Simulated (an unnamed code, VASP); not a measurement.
# IrO2 in VASP and in the unnamed code

The input INCAR:

```
SYSTEM = IrO2
ALGO = Normal
EDIFF = 1E-7
EDIFFG = -0.005
ENCUT = 600
GGA_COMPAT = .False.
IBRION = 2
ISIF = 3
ISMEAR = 0
LASPH = .True.
LCHARG = .False.
LREAL = .False.
LWAVE = .False.
NELM = 120
NELMIN = 4
NSW = 70
PREC = Accurate
SIGMA = 0.1
```

KPOINTS

```
k-points
0
Gamma
  8 8 12
  0 0 0
```

The input POSCAR:

```
IrO2
1.0
    4.5288198243      0.0000000000      0.0000000000
    0.0000000000      4.5288198243      0.0000000000
    0.0000000000      0.0000000000      3.1798360805
Ir O
2 4
Direct
    0.0000000000      0.0000000000      0.0000000000
    0.5000000000      0.5000000000      0.5000000000
    0.3084157491      0.3084157491      0.0000000000
    0.1915842509      0.8084157491      0.5000000000
    0.6915842509      0.6915842509      0.0000000000
    0.8084157491      0.1915842509      0.5000000000
```

Input for the unnamed code:

```yaml
crystal:
  lattice:
    - [4.5288198243, 0.0, 0.0]
    - [0.0, 4.5288198243, 0.0]
    - [0.0, 0.0, 3.1798360805]
  atoms:
    - { symbol: Ir, position: [0.0, 0.0, 0.0] }
    - { symbol: Ir, position: [0.5, 0.5, 0.5] }
    - { symbol: O, position: [0.3084157491, 0.3084157491, 0.0] }
    - { symbol: O, position: [0.1915842509, 0.8084157491, 0.5] }
    - { symbol: O, position: [0.6915842509, 0.6915842509, 0.0] }
    - { symbol: O, position: [0.8084157491, 0.1915842509, 0.5] }
basis:
  ecutwfc: 420
kpoints:
  mp_grid: { grid: [8, 8, 12] }
hamiltonian:
  xc: lda
scf:
  occupations: { method: gaussian, width: 0.1 }
output:
  forces: true
  stress: true
  eigenvalues: true
relax:
  adjacent_minimum: "off"
  f_tol: 0.005
  max_steps: 50
  cell: { stress_tol: 0.05 }
```

Alike in both runs: task relaxation of cell and atoms; functional LDA; k mesh 8 × 8 × 12; occupations gaussian, width 0.1 eV; no spin polarisation.

```csv
,VASP,unnamed code
version,VASP 6.6.1,unnamed code
potentials or method,"VASP PAW LDA potentials, release 64 (Ir, O)","scalar-relativistic, plane waves, PAW"
plane-wave cutoff (eV),600,420
valence electrons in the cell,42,58
```

|  | VASP | unnamed code | unnamed code less VASP |
| --- | --- | --- | --- |
| gap on the k mesh at the Fermi level, each at its own relaxed structure (eV) | none | none | - |
| relaxed volume (Å³/atom) | 10.39 | 10.27 | -0.114 |
| relaxed length of the cell vector where the two differ most in proportion (Å) | 3.148 | 3.136 | -0.0124 |

LDA's correlation is that of Perdew and Zunger in VASP and of Perdew and Wang (1992) in the unnamed code. A gap of «none» marks a metal or a gap that the smearing closes. VASP's potentials hold 42 valence electrons a cell and the unnamed code's 58, so a difference there can come from the potentials and not from the codes.

Neither program's run includes spin-orbit coupling.

Cost of the runs:

- unnamed code: 27 s of wall time on 2 threads of an Intel Xeon Platinum 8488C (Sapphire Rapids), started by `dft run input.yaml --threads 2 --pin off --max-ram 5120MiB --backend cpu --events-out ev --progress --plain --runs-dir out`.

Each run was timed once on a shared host, so it is rough. The unnamed code's time covers its whole relaxation, of 7 steps. The unnamed code was a development build. These times show the scale of the cost.
